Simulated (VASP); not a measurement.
Set up this calculation in VASP 6.6.1, as the native input.

```
Task                   : single point
Functional             : PBEsol
Potentials or basis    : VASP PAW PBE potentials, release 64 (Cu_sv_GW, O)
Cutoff                 : 820 eV
k mesh                 : 9 × 9 × 5
Occupations            : fermi-dirac, width 0.05 eV
Spin                   : no spin polarisation
Hubbard terms          : Cu d U = 4.5 eV
Dipole correction      : no
Further INCAR settings : ALGO = Normal; EDIFF = 1e-06; NBANDS = 33
```

The structure of CuO lies in POSCAR:

```
CuO
1.0
    3.2880244300      0.0000000000      0.0000000000
   -1.6440122100      2.8475126800      0.0000000000
    0.0000000000      0.0000000000      5.3850248600
Cu O
2 2
Direct
    0.6666666667      0.3333333333      0.0000000000
    0.3333333333      0.6666666667      0.5000000000
    0.6666666667      0.3333333333      0.6252000000
    0.3333333333      0.6666666667      0.1252000000
```

One way to write it, as run:

INCAR

```
PREC = Accurate
ENCUT = 820
EDIFF = 1E-6
ISMEAR = -1
SIGMA = 0.05
LREAL = False
LASPH = True
NELM = 200
ALGO = Normal
ISIF = 2
LWAVE = False
LCHARG = False
LMAXMIX = 4
LDAU = True
LDAUTYPE = 2
LDAUL = 2 -1
LDAUU = 4.5 0
LDAUJ = 0 0
LDAUPRINT = 1
GGA = PS
NBANDS = 33
GGA_COMPAT = False
```

KPOINTS

```
Automatic mesh
0
Gamma
  9 9 5
```

Potentials or basis: VASP PAW PBE potentials, release 64 (Cu_sv_GW, O).

Launch:

```bash
$ cat potpaw_PBE.64/Cu_sv_GW/POTCAR potpaw_PBE.64/O/POTCAR > POTCAR
$ mpirun -np 1 vasp_std > vasp.out
```

Results of the run:

```json
{"Pressure": "-15.5 GPa", "Largest force": "0.036 eV/Å", "Band gap on the k mesh": "zero (bands 25 and 26 overlap by 1.44 eV)"}
```

Caveat: the cell stands under tension; the PAW data sets were made with another functional, which shifts forces and pressure a little; U without spin polarisation on a metal has little footing.

Wall time 2.2 min on 1 thread of AMD EPYC 7R13 Processor (Zen 3), on a shared host, peak memory 0.26 GiB.
